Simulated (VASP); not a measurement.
# BAs (F-43m) in VASP: elastic constants with PBEsol

Aim: the elastic constants of BAs with PBEsol.

All numbers are computed with VASP 6.6.1; they aren't measurements. Logs are shortened: lines on timing, memory, paths and dates and some standing lists are left out, and cuts for length are marked.

**1. The cell of the first run**

The structure is cubic, space group F-43m (No. 216). Conventional cell: a = 4.768 Å, b = 4.768 Å, c = 4.768 Å, α = 90.00°, β = 90.00°, γ = 90.00°. B (site symmetry -43m) has 4 As at 2.06 Å within 2.7 Å. As (site symmetry -43m) has 4 B at 2.06 Å within 2.7 Å.

**2. Elastic constants, PBEsol**

Contents of INCAR:

```
SYSTEM = BAs
  PREC = Accurate
  ENCUT = 600
  EDIFF = 1E-8
  ISMEAR = 0
  SIGMA = 0.01
  LREAL = .FALSE.
  LASPH = .TRUE.
  NELM = 100
  ALGO = Normal
  ISIF = 3
  LWAVE = .FALSE.
  LCHARG = .FALSE.
  GGA = PS
  NBANDS = 11
  IBRION = 6
  NFREE = 2
  POTIM = 0.015
  NSW = 1
```

Contents of KPOINTS:

```
Automatic mesh
0
G
  10 10 10
  0 0 0
```

Contents of POSCAR:

```
BAs
1.0
    0.0000000000      2.3839433643      2.3839433643
    2.3839433643      0.0000000000      2.3839433643
    2.3839433643      2.3839433643      0.0000000000
B As
1 1
Direct
    0.0000000000      0.0000000000      0.0000000000
    0.2500000000      0.2500000000      0.2500000000
```

Potentials or basis: VASP PAW PBE potentials, release 64 (B, As).

Launch:

```bash
cat potpaw_PBE.64/B/POTCAR potpaw_PBE.64/As/POTCAR > POTCAR
mpirun -np 1 vasp_std > vasp.out
```

OUTCAR:

```text
SYSTEM = BAs
   PREC = Accurate
   ENCUT = 600
   EDIFF = 1E-8
   ISMEAR = 0
   LREAL = .FALSE.
   LASPH = .TRUE.
   NELM = 100
   ISIF = 3
   GGA = PS
   IBRION = 6
   NFREE = 2
   POTIM = 0.015
   NSW = 1

 ion  position               nearest neighbor table
   1  0.000  0.000  0.000-   2 2.06   2 2.06   2 2.06   2 2.06
   2  0.250  0.250  0.250-   1 2.06   1 2.06   1 2.06   1 2.06

  LATTYP: Found a face centered cubic cell.
 ALAT       =     4.7678867286

  Lattice vectors:

 A1 = (   0.0000000000,   2.3839433643,   2.3839433643)
 A2 = (   2.3839433643,   0.0000000000,   2.3839433643)
 A3 = (   2.3839433643,   2.3839433643,   0.0000000000)

Analysis of symmetry for initial positions (statically):
=====================================================================
 Subroutine PRICEL returns:
 Original cell was already a primitive cell.

 Routine SETGRP: Setting up the symmetry group for a
 face centered cubic supercell.

 Subroutine GETGRP returns: Found 24 space group operations
 (whereof 24 operations were pure point group operations)
 out of a pool of 48 trial point group operations.

The static configuration has the point symmetry T_d .

Analysis of symmetry for dynamics (positions and initial velocities):
=====================================================================
 Subroutine PRICEL returns:
 Original cell was already a primitive cell.

 Routine SETGRP: Setting up the symmetry group for a
 face centered cubic supercell.

 Subroutine GETGRP returns: Found 24 space group operations
 (whereof 24 operations were pure point group operations)
 out of a pool of 48 trial point group operations.

The dynamic configuration has the point symmetry T_d .

 Subroutine INISYM returns: Found 24 space group operations
 (whereof 24 operations are pure point group operations),
 and found     1 'primitive' translations

----------------------------------------------------------------------------------------

                                     Primitive cell

  volume of cell :      27.0968

  direct lattice vectors                    reciprocal lattice vectors
     0.000000000  2.383943364  2.383943364    -0.209736526  0.209736526  0.209736526
     2.383943364  0.000000000  2.383943364     0.209736526 -0.209736526  0.209736526
     2.383943364  2.383943364  0.000000000     0.209736526  0.209736526 -0.209736526

  length of vectors
     3.371405038  3.371405038  3.371405038     0.363274320  0.363274320  0.363274320

  position of ions in fractional coordinates (direct lattice)
     0.000000000  0.000000000  0.000000000
     0.250000000  0.250000000  0.250000000

  ion indices of the primitive-cell ions
   primitive index   ion index
                 1           1
                 2           2

----------------------------------------------------------------------------------------

 KPOINTS: Automatic mesh

Automatic generation of k-mesh.
 Grid dimensions read from file:
 generate k-points for:   10   10   10

 Generating k-lattice:

  Cartesian coordinates                     Fractional coordinates (reciprocal lattice)
[... 110 lines left out ...]

------------------------ aborting loop because EDIFF is reached ----------------------------------------

  FORCE on cell =-STRESS in cart. coord.  units (eV):
  Direction    XX          YY          ZZ          XY          YZ          ZX
  --------------------------------------------------------------------------------------
  -------------------------------------------------------------------------------------
  Total        0.1473599      0.1473599      0.1473599      0.0000000      0.0000000      0.0000000
  in kB        8.7130876      8.7130876      8.7130876      0.0000000      0.0000000      0.0000000
  external PRESSURE =       8.7130876 kB  Pullay stress =       0.0000000 kB
[... 89 lines left out ...]
  FREE ENERGIE OF THE ION-ELECTRON SYSTEM (eV)
  ---------------------------------------------------
  free  energy   TOTEN  =       -12.1966953577 eV

  energy  without entropy=      -12.1966953577  energy(sigma->0) =      -12.19669536

[... ionic steps 4 to 14 ...]

--------------------------------------- Ionic step       15  -------------------------------------------

 number of electron       8.0000000 magnetization

------------------------ aborting loop because EDIFF is reached ----------------------------------------
[... 67 lines left out ...]
--------------------------------------- Ionic step       17  -------------------------------------------

 number of electron       8.0000000 magnetization

 Free energy of the ion-electron system (eV)
  ---------------------------------------------------
  ext. energy  EPLUGINS =         0.00000000
  ---------------------------------------------------
  free energy    TOTEN  =       -12.20240940 eV

  energy without entropy =      -12.20240940  energy(sigma->0) =      -12.20240940

 E-fermi :   6.2832     XC(G=0): -10.7554

 val. band max:        6.2129480601   @ k =   0.0000   0.0000   0.0000
 cond. band min:       7.1753327641   @ k =   0.0000   0.4000   0.4000
 fundamental gap:      0.9623847040
 Fermi energy:         6.2831668879

 k-point     1 :       0.0000    0.0000    0.0000
  band No.  band energies     occupation
      1      -9.3826      2.00000
      2       6.0006      2.00000
      3       6.1079      2.00000
      4       6.2129      2.00000
      5       9.2726      0.00000
      6       9.3526      0.00000
      7       9.4356      0.00000
      8      10.8615      0.00000
      9      15.4815      0.00000
     10      19.0606      0.00000
     11      19.0609      0.00000
[... 309 lines left out ...]
 k-point    24 :       0.4000    0.3000    0.0000
  band No.  band energies     occupation
      1      -6.7151      2.00000
      2      -0.3939      2.00000
      3       2.1018      2.00000
      4       2.5756      2.00000
      5       7.7047      0.00000
      6       9.3986      0.00000
      7      14.9591      0.00000
      8      15.2107      0.00000
      9      18.1285      0.00000
     10      21.8653      0.00000
     11      21.9475      0.00000

 [... further k-points ...]

------------------------ aborting loop because EDIFF is reached ----------------------------------------

  FORCE on cell =-STRESS in cart. coord.  units (eV):
  Direction    XX          YY          ZZ          XY          YZ          ZX
  --------------------------------------------------------------------------------------
  -------------------------------------------------------------------------------------
  Total        0.1475112      0.1511381      0.1511381      0.0000000      0.1176238      0.0000000
  in kB        8.7220359      8.9364874      8.9364874      0.0000000      6.9548560      0.0000000
  external PRESSURE =       8.8650036 kB  Pullay stress =       0.0000000 kB
[... 17 lines left out ...]
  FREE ENERGIE OF THE ION-ELECTRON SYSTEM (eV)
  ---------------------------------------------------
  free  energy   TOTEN  =       -12.2024093951 eV

  energy  without entropy=      -12.2024093951  energy(sigma->0) =      -12.20240940

 INTERNAL STRAIN TENSORS FROM STRAINED CELLS
 ============================================

 INTERNAL STRAIN TENSOR FOR ION    1 for displacements in x,y,z  (eV/Angst):
          X           Y           Z          XY          YZ          ZX
  --------------------------------------------------------------------------------
  x     0.00000     0.00000    -0.00000     0.00000     7.84264     0.00000
  y    -0.00000    -0.00000    -0.00000     0.00000     0.00000     7.84266
  z    -0.00000     0.00000     0.00000     7.84258    -0.00000    -0.00000

 INTERNAL STRAIN TENSORS FROM DISPLACED ATOMS
 ============================================

 INTERNAL STRAIN TENSOR FOR ION    1 for displacements in x,y,z  (eV/Angst):
          X           Y           Z          XY          YZ          ZX
  --------------------------------------------------------------------------------
  x     0.00000    -0.00000    -0.00000     0.00000     7.84241     0.00000
  y     0.00000     0.00000     0.00000     0.00000     0.00000     7.84241
  z    -0.00000    -0.00000     0.00000     7.84241     0.00000     0.00000

 INTERNAL STRAIN TENSOR FOR ION    2 for displacements in x,y,z  (eV/Angst):
          X           Y           Z          XY          YZ          ZX
  --------------------------------------------------------------------------------
  x     0.00000     0.00000     0.00000     0.00000    -7.83784     0.00000
  y    -0.00000     0.00000    -0.00000     0.00000     0.00000    -7.83784
  z     0.00000     0.00000     0.00000    -7.83784     0.00000     0.00000

 Eigenvectors and eigenvalues of the dynamical matrix
 ----------------------------------------------------

   1 f  =   20.863138 THz   131.086960 2PiTHz  695.919361 cm-1    86.282965 meV
             X         Y         Z           dx          dy          dz
      0.000000  0.000000  0.000000     0.000000    0.934824    0.000000
      1.191972  1.191972  1.191972     0.000000   -0.355112    0.000000
[... 21 lines left out ...]
   6 f/i=    0.000115 THz     0.000722 2PiTHz    0.003835 cm-1     0.000476 meV
             X         Y         Z           dx          dy          dz
      0.000000  0.000000  0.000000     0.000000   -0.355112    0.000000
      1.191972  1.191972  1.191972     0.000000   -0.934824    0.000000

--------------------------------------------------------------------------------------------------------

 ELASTIC MODULI CONTR FROM IONIC RELAXATION (kBar)
 Direction    XX          YY          ZZ          XY          YZ          ZX
 --------------------------------------------------------------------------------
 XX          -0.0000     -0.0000     -0.0000      0.0000      0.0000     -0.0000
 YY          -0.0000     -0.0000     -0.0000      0.0000      0.0000      0.0000
 ZZ          -0.0000     -0.0000     -0.0000      0.0000      0.0000     -0.0000
 XY           0.0000      0.0000      0.0000   -215.9973      0.0000      0.0000
 YZ           0.0000      0.0000      0.0000      0.0000   -215.9973      0.0000
 ZX          -0.0000      0.0000     -0.0000      0.0000      0.0000   -215.9973
 --------------------------------------------------------------------------------

 TOTAL ELASTIC MODULI (kBar)
 Direction    XX          YY          ZZ          XY          YZ          ZX
 --------------------------------------------------------------------------------
 XX        2800.4738    753.4169    753.4169      0.0000      0.0000     -0.0000
 YY         753.4169   2800.4738    753.4169      0.0000      0.0000      0.0000
 ZZ         753.4169    753.4169   2800.4738      0.0000      0.0000     -0.0000
 XY           0.0000      0.0000      0.0000   1504.7983      0.0000      0.0000
 YZ           0.0000      0.0000      0.0000      0.0000   1504.7983      0.0000
 ZX          -0.0000      0.0000     -0.0000      0.0000      0.0000   1504.7983
 --------------------------------------------------------------------------------
```

It took 4.7 min on 1 thread of Intel Xeon 6975P-C (Granite Rapids), shared host; peak memory 0.33 GiB.

Results:

```yaml
Elastic_constants_C11_C12_C44: 281, 76, 150 GPa
Voigt_bulk_modulus: 144 GPa
Highest_phonon_frequency_at_Γ_LO-TO_splitting_left_out: 696 cm⁻¹
```

Phonon frequencies in cm⁻¹ (negative: imaginary):
| q point | frequencies |
| --- | --- |
| (0.000, 0.000, 0.000) | 0 0 0 696 696 696 |

Elastic tensor in Voigt notation (GPa, in the Cartesian axes of the cell as first typed):
```
281  76  76   0   0   0
 76 281  76   0   0   0
 76  76 281   0   0   0
  0   0   0 150   0   0
  0   0   0   0 150   0
  0   0   0   0   0 150
```

Clamped-ion elastic tensor (GPa):
```
281  76  76   0   0   0
 76 281  76   0   0   0
 76  76 281   0   0   0
  0   0   0 172   0   0
  0   0   0   0 172   0
  0   0   0   0   0 172
```

Pressure term: the cell is under a pressure of 0.87 GPa, the mean of the first three numbers on OUTCAR's first "in kB" line. By the convention of its IBRION = 6 tables, VASP leaves the pressure out of the nine constants of the upper-left block (C11, C12, …, C33). The slopes of stress against strain, which give the moduli and decide stability, include it. So 0.87 GPa was added to those nine, and the others, such as C44, are unchanged. That makes C11 281 GPa in place of 280. The table in the OUTCAR excerpt is as VASP printed it.

Caveat: the PAW data sets were made with another functional, which shifts forces and pressure a little.
